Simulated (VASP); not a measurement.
Input of a VASP 6.6.1 run:

Contents of INCAR:

```
PREC = Accurate ; ENCUT = 520
EDIFF = 1E-6 ; ISMEAR = -1
SIGMA = 0.02 ; LREAL = F
LASPH = T ; NELM = 120
ALGO = Normal ; ISIF = 2
LWAVE = F ; LCHARG = F
LDIPOL = T ; IDIPOL = 3
DIPOL = 0.5 0.5 0.312 ; GGA = PE
NBANDS = 20 ; GGA_COMPAT = F
NELMDL = -8
```

File KPOINTS:

```
regular mesh
0
Gamma
  12 12 1
```

File POSCAR:

```
CrO2
1.0
    2.5992331896      0.0000000000      0.0000000000
   -1.2996165948      2.2510019725      0.0000000000
    0.0000000000      0.0000000000     28.8147732808
Cr O
1 2
Direct
    0.3333333333      0.6666666667      0.3123397818
    0.6666666667      0.3333333333      0.3520772018
    0.6666666667      0.3333333333      0.2726023618
```

Potentials or basis: VASP PAW PBE potentials, release 64 (Cr_sv, O).

Launch:

```sh
$ cat potpaw_PBE.64/Cr_sv/POTCAR potpaw_PBE.64/O/POTCAR > POTCAR
$ mpirun -np 1 vasp_std > vasp.out
```

(1) What does it give for the band gap on the k mesh?

(2) What does it give for the largest force?

Answers

(1) 0.40 eV (least direct gap 1.67 eV).

(2) 0.531 eV/Å.

Caveat: the run has no spin polarisation.

Time and hardware: the PBE single point behind this (3 atoms in its input) took 2 min on one MPI rank of Intel Xeon Platinum 8259CL (Skylake/Cascade Lake). The host was shared with other jobs, which can slow a run.
